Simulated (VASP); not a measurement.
Pd, 1 atom in the cell. It takes space group Fm-3m (No. 225, cubic). The conventional cell has a = 3.437 Å, b = 3.437 Å, c = 3.437 Å, α = 90.00°, β = 90.00°, γ = 90.00°. Within 3.2 Å of Pd (site symmetry m-3m) lie 12 Pd at 2.43 Å. 

* Program: VASP 6.6.1
* Task: relaxation of cell and atoms
* Functional: PBEsol
* Potentials or basis: VASP PAW PBE potentials, release 64 (Pd)
* Cutoff: 500 eV
* k mesh: 19 × 19 × 19
* Occupations: fermi-dirac, width 0.05 eV
* Spin: no spin polarisation
* Target pressure: 190 GPa
* Dipole correction: no
* Further INCAR settings: ALGO = Normal; EDIFF = 1e-07; IBRION = 2; EDIFFG = -0.005; NSW = 32; ISIF = 3

Potentials or basis: VASP PAW PBE potentials, release 64 (Pd).

Run with:

```console
$ cat potpaw_PBE.64/Pd/POTCAR > POTCAR
$ mpirun -np 1 vasp_std > vasp.out
```

Hardware: 1 thread of Intel Xeon 8259CL, with other jobs on the host.

**Question.** How long does it take, and how much memory?

**Answer.** Run time: 32 s on 1 thread of Intel Xeon 8259CL (shared host), peak memory 0.14 GiB. Counts: scf iterations 23, k points 220, ion steps 3.
